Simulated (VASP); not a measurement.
ScAlN2:

```xyz
4
Lattice="3.1705 0.0000 0.0000 -1.5853 2.7458 0.0000 0.0000 0.0000 5.5088" Properties=species:S:1:pos:R:3 pbc="T T T"
Sc    0.0000    0.0000    2.7544
Al    0.0000    0.0000    0.0000
N     0.0000    1.8305    4.2431
N     1.5853    0.9153    1.2657
```

The cell was generated, and may not be a known phase.

| Property | Result |
| --- | --- |
| Program | VASP 6.6.1 |
| Task | relaxation of cell and atoms |
| Functional | PBE |
| Potentials or basis | VASP PAW PBE potentials, release 64 (Sc_sv, Al, N) |
| Cutoff | 600 eV |
| k mesh | 5 × 5 × 3 |
| Occupations | gaussian, width 0.15 eV |
| Spin | no spin polarisation |

At the start: pressure -23.8 GPa; volume 11.99 Å³/atom.

Problem. Where does the relaxation end?

Solution. Over 7 steps the energy falls by 148.5 meV/atom and the volume is 10.25 Å³/atom (-14.5 %); space group P-3m1 (No. 164, to 0.1 Å) before and after.

The path:
| step | energy change (eV) | largest force (eV/Å) | pressure (GPa) | volume (Å³) |
| --- | --- | --- | --- | --- |
| 1 | 0.0000 | 0.1771 | -23.75 | 47.96 |
| 2 | -0.1733 | 0.5791 | 30.79 | 36.64 |
| 3 | -0.5867 | 0.1505 | -0.97 | 41.26 |
| 4 | -0.5869 | 0.1595 | -0.32 | 41.13 |
| 5 | -0.5911 | 0.0495 | 0.56 | 40.85 |
| 6 | -0.5938 | 0.0919 | 0.20 | 40.96 |
| 7 | -0.5942 | 0.0044 | -0.15 | 41.02 |

Final structure:
```xyz
4
Lattice="3.0136 0.0000 0.0000 -1.5068 2.6098 0.0000 0.0000 0.0000 5.2151" Properties=species:S:1:pos:R:3 pbc="T T T"
Sc    0.0000    0.0000    2.6076
Al   -1.5068    2.6098    0.0000
N     0.0000    1.7399    4.0209
N     1.5068    0.8699    1.1942
```

Caveat: the k points lie up to 0.48 Å⁻¹ apart in the final cell.

Run time: the PBE cell relaxation behind this (4 atoms in its input) needed 1.9 min (wall time) on one MPI rank of Intel Xeon 8481C. Launch command: `mpirun -np 1 vasp_std > vasp.out`. The host was shared, so the time is rough.
